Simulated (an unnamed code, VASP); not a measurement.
# Mg2Si: VASP beside the unnamed code

The input INCAR:

```
SYSTEM = Mg2Si
ALGO = Normal
EDIFF = 1E-8
ENCUT = 520
GGA = PE
GGA_COMPAT = .FALSE.
ISIF = 2
ISMEAR = -1
LASPH = .TRUE.
LCHARG = .FALSE.
LEFG = .TRUE.
LREAL = .FALSE.
LWAVE = .FALSE.
NBANDS = 11
NELM = 120
PREC = Accurate
SIGMA = 0.05
```

File KPOINTS:

```
k-points
0
G
  9 9 9
  0 0 0
```

POSCAR

```
Mg2Si
1.0
    0.0000000000      3.1843143014      3.1843143014
    3.1843143014      0.0000000000      3.1843143014
    3.1843143014      3.1843143014      0.0000000000
Mg Si
2 1
Direct
    0.2500000000      0.2500000000      0.2500000000
    0.7500000000      0.7500000000      0.7500000000
    0.0000000000      0.0000000000      0.0000000000
```

Input for the unnamed code:

```yaml
crystal:
  lattice:
    - [0.0, 3.1843143014, 3.1843143014]
    - [3.1843143014, 0.0, 3.1843143014]
    - [3.1843143014, 3.1843143014, 0.0]
  atoms:
    - { symbol: Mg, position: [0.25, 0.25, 0.25] }
    - { symbol: Mg, position: [0.75, 0.75, 0.75] }
    - { symbol: Si, position: [0.0, 0.0, 0.0] }
kpoints:
  mp_grid: { grid: [9, 9, 9] }
scf:
  occupations: { method: fermi_dirac, width: 0.05 }
hamiltonian:
  xc: pbe
  pseudopotentials: { kind: paw }
output:
  forces: true
  stress: true
  eigenvalues: true
  efg: { contact_densities: true }
```

Change from the starting cell: volume scaled by 0.99, PAW files.

Alike in both runs: task electric field gradients; functional PBE; k mesh 9 × 9 × 9; occupations fermi-dirac, width 0.05 eV; no spin polarisation.

|  | VASP | unnamed code |
| --- | --- | --- |
| version | VASP 6.6.1 | unnamed code |
| potentials or method | VASP PAW PBE potentials, release 64 (Mg, Si) | PAW with the unnamed code's default frozen-core files, scalar-relativistic |
| plane-wave cutoff (eV) | 520 | 420 |
| valence electrons in the cell | 8 | 24 |

VASP gave:

* pressure (GPa): -0.2

**Question.** Estimate the unnamed code's values.

**Answer.** Pressure (GPa): -0.1.

With one functional, cell and mesh, what is left measures potentials, basis and numerics. VASP's potentials hold 8 valence electrons a cell and the unnamed code's 24, so a difference there can come from the potentials and not from the codes.

Cost of the runs:

|  | VASP | unnamed code |
| --- | --- | --- |
| wall time | not given | 1.5 s |
| run on | 1 core | 1 thread |
| processor | Intel Xeon Platinum 8375C (Ice Lake) | Intel Xeon 6975P-C (Granite Rapids) |
| launch command | `mpirun -np 1 vasp_std > vasp.out` | `dft run input.yaml --threads 1 --pin off --max-ram 4096MiB --backend cpu --events-out ev --progress --plain --runs-dir out` |

Each run was timed once on a shared host, so it is rough. A time includes anything else that the run computed. The unnamed code was a development build. These times show the scale of the cost.
